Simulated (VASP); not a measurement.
# HoAuCl4 (F-43m) in VASP: a series of runs, part 2 of 2

VASP 6.6.1. The steps go on from the part before.

**5. Relaxation of cell and atoms, PBE**

This run uses another cell than the first one, of 26.70 Å³/atom.

Input file INCAR:

```
PREC = Accurate
ENCUT = 500
EDIFF = 1E-7
ISMEAR = 0
SIGMA = 0.1
LREAL = False
LASPH = True
NELM = 200
ALGO = Normal
ISIF = 3
LWAVE = False
LCHARG = False
GGA = PE
IBRION = 2
NSW = 90
EDIFFG = -0.04
GGA_COMPAT = False
NELMIN = 4
LMAXMIX = 6
```

Input file KPOINTS:

```
Automatic mesh
0
Gamma
  4 4 4
```

Input file POSCAR:

```
HoAuCl4
1.0
    0.0000000000      4.3104372700      4.3104372700
    4.3104372700      0.0000000000      4.3104372700
    4.3104372700      4.3104372700      0.0000000000
Ho Au Cl
1 1 4
Direct
    0.7500000000      0.7500000000      0.7500000000
    0.0000000000      0.0000000000      0.0000000000
    0.8749721900      0.3750092700      0.3750092700
    0.3750092700      0.3750092700      0.3750092700
    0.3750092700      0.8749721900      0.3750092700
    0.3750092700      0.3750092700      0.8749721900
```

On the command line:

```bash
$ cat potpaw_PBE.64/Ho_3/POTCAR potpaw_PBE.64/Au/POTCAR potpaw_PBE.64/Cl/POTCAR > POTCAR
$ mpirun -np 1 vasp_std > vasp.out
```

Run time: 2 min. Hardware: 1 thread of Intel Xeon 6975P-C (Granite Rapids), shared host; peak memory 0.35 GiB.

The run converged. Its results:

```
Free energy                           : -15.7165 eV
Relaxed volume                        : 22.10 Å³/atom
Relaxed cell                          : a = 5.724 Å, b = 5.724 Å, c = 5.724 Å, α = 60.00°, β = 60.00°, γ = 60.00°
Space group after relaxing (to 0.1 Å) : F-43m (No. 216)
Energy gained by relaxing             : 100.8 meV/atom
Ionic steps                           : 3
Pressure after relaxing               : -0.2 GPa
Band gap on the k mesh                : zero (bands 24 and 25 overlap by 0.25 eV)
```

Step by step:
```tsv
step	energy change (eV)	largest force (eV/Å)	pressure (GPa)	volume (Å³)
1	0.0000	0.0282	-5.74	160.17
2	-0.5560	0.0062	-2.13	139.02
3	-0.6047	0.0004	-0.21	132.58
```

Final structure:
```xyz
6
Lattice="0.0000 4.0472 4.0472 4.0472 0.0000 4.0472 4.0472 4.0472 0.0000" Properties=species:S:1:pos:R:3 pbc="T T T"
Ho    6.0707    6.0707    6.0707
Au    0.0000    0.0000    0.0000
Cl    3.0364    5.0579    5.0579
Cl    3.0364    3.0364    3.0364
Cl    5.0579    3.0364    5.0579
Cl    5.0579    5.0579    3.0364
```

Levels at points of the mesh, in eV from the Fermi level:
| k point | band 20 | band 21 | band 22 | band 23 | band 24 | band 25 | band 26 | band 27 |
| --- | --- | --- | --- | --- | --- | --- | --- | --- |
| (0.00, 0.00, 0.00) | -0.71 | -0.71 | -0.71 | 0.23 | 0.23 | 0.23 | 2.29 | 2.29 |
| (0.50, 0.00, 0.00) | -1.61 | -1.61 | -0.69 | -0.45 | 0.10 | 0.10 | 2.35 | 2.42 |
| (0.50, 0.50, 0.00) | -2.04 | -1.95 | -1.26 | -0.06 | -0.06 | 0.38 | 1.93 | 2.18 |

Caveat: the volume moved by over 15 % at a fixed basis, so the end points are rough; spin-orbit coupling is left out, which moves the levels of the heavy elements; the 4f electrons are frozen in the core, so they carry no moment and show no levels; the run has no spin polarisation. With open d or f shells a metallic result of PBE can be an artefact of self-interaction; +U or a hybrid may open a gap.

**6. Single point, PBE, collinear spin**

Input file INCAR:

```
SYSTEM = HoAuCl4
ALGO = Normal ; EDIFF = 1E-6
ENCUT = 500 ; GGA = PE
GGA_COMPAT = .False. ; ISIF = 2
ISMEAR = 0 ; ISPIN = 2
LASPH = .True. ; LCHARG = .False.
LMAXMIX = 6 ; LORBIT = 11
LREAL = .False. ; LWAVE = .False.
MAGMOM = 0 1 0 0 0 0 ; NBANDS = 37
NELM = 200 ; PREC = Accurate
SIGMA = 0.1
```

Input file KPOINTS:

```
k-points
0
Gamma
  4 4 4
  0 0 0
```

Input file POSCAR:

```
HoAuCl4
1.0
    0.0000000000      4.0436383432      4.0436383432
    4.0436383432      0.0000000000      4.0436383432
    4.0436383432      4.0436383432      0.0000000000
Ho Au Cl
1 1 4
Direct
    0.2500000000      0.2500000000      0.2500000000
    0.0000000000      0.0000000000      0.0000000000
    0.6248892689      0.6248892689      0.1253321932
    0.6248892689      0.1253321932      0.6248892689
    0.1253321932      0.6248892689      0.6248892689
    0.6248892689      0.6248892689      0.6248892689
```

Potentials or basis: VASP PAW PBE potentials, release 64 (Ho_3, Au, Cl), 4f in core.

On the command line:

```bash
$ cat potpaw_PBE.64/Ho_3/POTCAR potpaw_PBE.64/Au/POTCAR potpaw_PBE.64/Cl/POTCAR > POTCAR
$ mpirun -np 1 vasp_std > vasp.out
```

OUTCAR:

```text
SYSTEM = HoAuCl4
   EDIFF = 1E-6
   ENCUT = 500
   GGA = PE
   ISIF = 2
   ISMEAR = 0
   ISPIN = 2
   LASPH = .True.
   LORBIT = 11
   LREAL = .False.
   NELM = 200
   PREC = Accurate

 ion  position               nearest neighbor table
   1  0.250  0.250  0.250-   2 3.50   2 3.50   2 3.50   2 3.50
   2  0.000  0.000  0.000-   1 3.50   1 3.50   1 3.50   1 3.50
   3  0.625  0.625  0.125-
   4  0.625  0.125  0.625-
   5  0.125  0.625  0.625-
   6  0.625  0.625  0.625-

  LATTYP: Found a face centered cubic cell.
 ALAT       =     8.0872766864

  Lattice vectors:

 A1 = (   0.0000000000,   4.0436383432,   4.0436383432)
 A2 = (   4.0436383432,   0.0000000000,   4.0436383432)
 A3 = (   4.0436383432,   4.0436383432,   0.0000000000)

Analysis of symmetry for initial positions (statically):
=====================================================================
 Subroutine PRICEL returns:
 Original cell was already a primitive cell.

 Routine SETGRP: Setting up the symmetry group for a
 face centered cubic supercell.

 Subroutine GETGRP returns: Found 24 space group operations
 (whereof 24 operations were pure point group operations)
 out of a pool of 48 trial point group operations.

The static configuration has the point symmetry T_d .

Analysis of symmetry for dynamics (positions and initial velocities):
=====================================================================
 Subroutine PRICEL returns:
 Original cell was already a primitive cell.

 Routine SETGRP: Setting up the symmetry group for a
 face centered cubic supercell.

 Subroutine GETGRP returns: Found 24 space group operations
 (whereof 24 operations were pure point group operations)
 out of a pool of 48 trial point group operations.

The dynamic configuration has the point symmetry T_d .

Analysis of structural, dynamic, and magnetic symmetry:
=====================================================================
 Subroutine PRICEL returns:
 Original cell was already a primitive cell.

 Routine SETGRP: Setting up the symmetry group for a
 face centered cubic supercell.

 Subroutine GETGRP returns: Found 24 space group operations
 (whereof 24 operations were pure point group operations)
 out of a pool of 48 trial point group operations.

The overall configuration has the point symmetry T_d .

 Subroutine INISYM returns: Found 24 space group operations
 (whereof 24 operations are pure point group operations),
 and found     1 'primitive' translations

----------------------------------------------------------------------------------------

                                     Primitive cell

  volume of cell :     132.2352

  direct lattice vectors                    reciprocal lattice vectors
     0.000000000  4.043638343  4.043638343    -0.123651019  0.123651019  0.123651019
     4.043638343  0.000000000  4.043638343     0.123651019 -0.123651019  0.123651019
     4.043638343  4.043638343  0.000000000     0.123651019  0.123651019 -0.123651019

  length of vectors
     5.718568186  5.718568186  5.718568186     0.214169847  0.214169847  0.214169847

  position of ions in fractional coordinates (direct lattice)
     0.250000000  0.250000000  0.250000000
     0.000000000  0.000000000  0.000000000
     0.624889269  0.624889269  0.125332193
     0.624889269  0.125332193  0.624889269
[... 72 lines left out ...]
   ISIF   =      2    stress and relaxation
   ISYM   =      2    0-nonsym 1-usesym 2-fastsym
   POTIM  = 0.5000    time-step for ionic-motion
   TEBEG  =    0.0;   TEEND  =   0.0 temperature during run
   PSTRESS=    0.0 pullay stress
   NELECT =      48.0000    total number of electrons
   NUPDOWN=      -1.0000    fix difference up-down
   EMIN   =  10.00;   EMAX   =-10.00  energy-range for DOS
   EFERMI =   0.00;   METHOD = LEGACY
   ISMEAR =     0;   SIGMA  =   0.10  broadening in eV -4-tet -1-fermi 0-gaus
   EFERMI_NEDOS =   21; number of points for ismear=-14 and -15
   IALGO  =     38    algorithm
   IMIX   =      4    mixing-type and parameters
     AMIX     =   0.40;   BMIX     =  1.00
     AMIX_MAG =   1.60;   BMIX_MAG =  1.00
  volume/ion in A,a.u.               =      22.04       148.73
  Fermi-wavevector in a.u.,A,eV,Ry     =   1.167812  2.206845 18.555420  1.363785
  Thomas-Fermi vector in A             =   2.304307
   LORBIT       =     11    0 simple, 1 ext, 2 COOP (PROOUT), +10 PAW based schemes
   GGA     = PE    functional components
   LHFCALC =     F    Hartree Fock is set to
   AEXX    =    0.0000 exact exchange contribution
   IVDW    =     0    specifies the selected vdW correction
   LEPSILON=     F    determine dielectric tensor
   LRPA    =     F    only Hartree local field effects (RPA)
 spin polarized calculation
 Gauss-broadening in eV      SIGMA  =   0.10
  energy-cutoff  :      500.00
  volume of cell :      132.24
 maximum number of plane-waves:      3383
 NGX is ok and might be reduce to    42
   NGX = 21   NGY = 21   NGZ = 21

 number of electron      47.9999995 magnetization       1.2525255

 Free energy of the ion-electron system (eV)
  ---------------------------------------------------
  ext. energy  EPLUGINS =         0.00000000
  ---------------------------------------------------
  free energy    TOTEN  =       -15.74506192 eV

  energy without entropy =      -15.71495733  energy(sigma->0) =      -15.73000962

 E-fermi :   3.8507     XC(G=0): -10.0294

 val. band max:        3.8495850553   @ k =   0.2500   0.0000   0.0000
 cond. band min:       3.8563640546   @ k =   0.5000   0.2500   0.0000
 fundamental gap:      0.0067789993
 Fermi energy:         3.8507332328

 spin component 1

 k-point     1 :       0.0000    0.0000    0.0000
  band No.  band energies     occupation
      1     -21.9109      1.00000
      2     -21.9109      1.00000
      3     -21.9109      1.00000
      4     -12.3932      1.00000
      5     -10.2757      1.00000
      6     -10.2757      1.00000
[... 301 lines left out ...]
     35      12.3065      0.00000
     36      12.7120      0.00000
 Fermi energy:         3.8507332328

 spin component 2

 k-point     1 :       0.0000    0.0000    0.0000
  band No.  band energies     occupation
      1     -21.9015      1.00000
      2     -21.9015      1.00000
      3     -21.9015      1.00000
      4     -12.0936      1.00000
      5      -9.9584      1.00000
      6      -9.9584      1.00000
[... 301 lines left out ...]
     35      12.3706      0.00000
     36      12.7740      0.00000
 [bands above 36 left out]

------------------------ aborting loop because EDIFF is reached ----------------------------------------

  FORCE on cell =-STRESS in cart. coord.  units (eV):
  Direction    XX          YY          ZZ          XY          YZ          ZX
  --------------------------------------------------------------------------------------
  -------------------------------------------------------------------------------------
  Total        0.1360423      0.1360423      0.1360423     -0.0000000     -0.0000000      0.0000000
  in kB        1.6483054      1.6483054      1.6483054     -0.0000000     -0.0000000      0.0000000
  external PRESSURE =       1.6483054 kB  Pullay stress =       0.0000000 kB

 VOLUME and BASIS-vectors are now :
 -----------------------------------------------------------------------------
  energy-cutoff  :      500.00
  volume of cell :      132.24
      direct lattice vectors                 reciprocal lattice vectors
     0.000000000  4.043638343  4.043638343    -0.123651019  0.123651019  0.123651019
     4.043638343  0.000000000  4.043638343     0.123651019 -0.123651019  0.123651019
     4.043638343  4.043638343  0.000000000     0.123651019  0.123651019 -0.123651019

 POSITION                                       TOTAL-FORCE (eV/Angst)
 -----------------------------------------------------------------------------------
      2.02182      2.02182      2.02182         0.000000      0.000000      0.000000
      0.00000      0.00000      0.00000         0.000000      0.000000      0.000000
      3.03362      3.03362      5.05365        -0.035641     -0.035641      0.035641
      3.03362      5.05365      3.03362        -0.035641      0.035641     -0.035641
      5.05365      3.03362      3.03362         0.035641     -0.035641     -0.035641
      5.05365      5.05365      5.05365         0.035641      0.035641      0.035641
 -----------------------------------------------------------------------------------
    total drift:                                0.000001      0.000001      0.000001

  FREE ENERGIE OF THE ION-ELECTRON SYSTEM (eV)
  ---------------------------------------------------
  free  energy   TOTEN  =       -15.7450619184 eV

  energy  without entropy=      -15.7149573309  energy(sigma->0) =      -15.73000962

 total charge

# of ion       s       p       d       tot
------------------------------------------
    1        0.179   6.214   0.601   6.994
    2        0.661   0.062   8.809   9.532
    3        1.633   3.397   0.000   5.030
    4        1.633   3.397   0.000   5.030
    5        1.633   3.397   0.000   5.030
    6        1.633   3.397   0.000   5.030
--------------------------------------------------
tot          7.371  19.865   9.410  36.646

 magnetization (x)

# of ion       s       p       d       tot
------------------------------------------
    1       -0.002   0.000   0.019   0.017
    2        0.036  -0.000   0.002   0.039
    3        0.006   0.242   0.000   0.248
    4        0.006   0.242   0.000   0.248
    5        0.006   0.242   0.000   0.248
    6        0.006   0.242   0.000   0.248
--------------------------------------------------
tot          0.057   0.969   0.021   1.047
```

It took 72 s on 1 thread of Intel Xeon 6975P-C (Granite Rapids), shared host; peak memory 0.33 GiB.

What came out:

| Quantity | Value |
| --- | --- |
| Free energy | -15.7451 eV |
| Pressure | 0.2 GPa |
| Largest force | 0.062 eV/Å |
| Net moment | 1.25 μB per cell |
| Site moments | Ho +0.02; Au +0.04; Cl +0.25 μB |
| Valence electrons inside the program's atomic spheres | Ho 6.99; Au 9.53; Cl 5.03 |

Forces in eV/Å, atoms in the order of the input:
```
Ho   0.000  0.000  0.000
Au   0.000  0.000  0.000
Cl  -0.036 -0.036  0.036
Cl  -0.036  0.036 -0.036
Cl   0.036 -0.036 -0.036
Cl   0.036  0.036  0.036
```

Levels at points of the mesh, in eV from the Fermi level:
Spin up:
```
           k point  band 23  band 24  band 25  band 26  band 27  band 28
(0.00, 0.00, 0.00)     0.07     0.07     0.07     2.28     2.28     2.28
(0.50, 0.00, 0.00)    -0.48    -0.04    -0.04     2.33     2.42     2.42
(0.50, 0.50, 0.00)    -0.19    -0.19     0.34     1.92     2.17     2.17
```
Spin down:
```
           k point  band 19  band 20  band 21  band 22  band 23  band 24  band 25  band 26  band 27  band 28
(0.00, 0.00, 0.00)    -1.53    -0.55    -0.55    -0.55     0.57     0.57     0.57     2.33     2.33     2.33
(0.50, 0.00, 0.00)    -1.78    -1.56    -1.56    -0.53    -0.40     0.41     0.41     2.41     2.46     2.46
(0.50, 0.50, 0.00)    -1.98    -1.98    -1.95    -1.20     0.23     0.23     0.45     1.97     2.21     2.21
```

Caveat: the magnetic or orbital state may not be the lowest; spin-orbit coupling is left out, which moves the levels of the heavy elements; the 4f electrons are frozen in the core, so they carry no moment and show no levels.

**7. Overview**

| task | spin | cell | k mesh | gap on the mesh (eV) | pressure (GPa) |
| --- | --- | --- | --- | --- | --- |
| single point | off | a = 5.719 Å, angles 60.0°, 6 atoms | 4 × 4 × 4 | none | -0.2 |
| single point | off | a = 6.096 Å, angles 60.0°, 6 atoms | 4 × 4 × 4 | none | -5.7 |
| single point | off | a = 5.731 Å, angles 60.0°, 6 atoms | 8 × 8 × 8 | none | -0.2 |
| relaxation of cell and atoms | off | relaxed from a = 6.096 Å, angles 60.0°, 6 atoms | 4 × 4 × 4 | none | -0.2 |
| single point | collinear | a = 5.719 Å, angles 60.0°, 6 atoms | 4 × 4 × 4 | none | 0.2 |

Alike in all rows: level PBE; potentials or basis VASP PAW PBE potentials, release 64 (Ho_3, Au, Cl), 4f in core; cutoff (eV) 500; smearing gaussian 0.1 eV.

Caveats: spin-orbit coupling is left out, which moves the levels of the heavy elements; the 4f electrons are frozen in the core, so they carry no moment and show no levels; the cell stands under tension (at least some runs); the volume moved by over 15 % at a fixed basis, so the end points are rough (at least some runs); the magnetic or orbital state may not be the lowest (at least some runs).

Absolute energies hang on the potentials; compare differences alone.
